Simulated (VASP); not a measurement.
Write the native input for VASP 6.6.1 that does the following.

```
Task                   : single point
Functional             : PBE
Dispersion             : D3(BJ)
Potentials or basis    : VASP PAW PBE potentials, release 64 (Sn_d, O_h)
Cutoff                 : 1000 eV
k mesh                 : 7 × 7 × 1
Occupations            : gaussian, width 0.05 eV
Spin                   : no spin polarisation
Dipole correction      : yes
Further INCAR settings : ALGO = Normal; EDIFF = 1e-06; NBANDS = 28; NELMDL = -8
```

The structure of SnO lies in POSCAR:

```
SnO
1.0
    3.8229331869      0.0006220849      0.0000000000
   -0.0006124869      3.8229331884      0.0000000000
    0.0000000000      0.0000000000     22.3616413016
Sn O
2 2
Direct
    0.7628183966      0.2371816034      0.4471943658
    0.2628184015      0.7371815985      0.5528056342
    0.2625786055      0.2374214035      0.5000000661
    0.7625785965      0.7374213945      0.5000000661
```

One way to write it, as run:

INCAR

```
SYSTEM = SnO
PREC = Accurate
ENCUT = 1000
EDIFF = 1E-6
ISMEAR = 0
SIGMA = 0.05
LREAL = .False.
LASPH = .True.
NELM = 120
ALGO = Normal
ISIF = 2
LWAVE = .False.
LCHARG = .True.
LDIPOL = .True.
IDIPOL = 3
DIPOL = 0.5 0.5 0.500
GGA = PE
IVDW = 12
LELF = .True.
LVHAR = .True.
LVACPOTAV = .True.
NBANDS = 28
GGA_COMPAT = .False.
NELMDL = -8
```

KPOINTS

```
Automatic mesh
0
Gamma
  7 7 1
  0 0 0
```

Potentials or basis: VASP PAW PBE potentials, release 64 (Sn_d, O_h).

Command:

```console
$ cat potpaw_PBE.64/Sn_d/POTCAR potpaw_PBE.64/O_h/POTCAR > POTCAR
$ mpirun -np 1 vasp_std > vasp.out
```

Results of the run:

```yaml
Largest_force: 0.086 eV/Å
Band_gap_on_the_k_mesh: 3.06 eV (least direct gap 3.13 eV)
Dispersion_energy_per_atom: -0.137 eV
```

Caveat: spin-orbit coupling is left out, which moves the levels of the heavy elements.

Run time: 13 min on 1 thread of Intel(R) Xeon(R) Platinum 8375C CPU @ 2.90GHz (Ice Lake), on a shared host, peak memory 0.94 GiB.
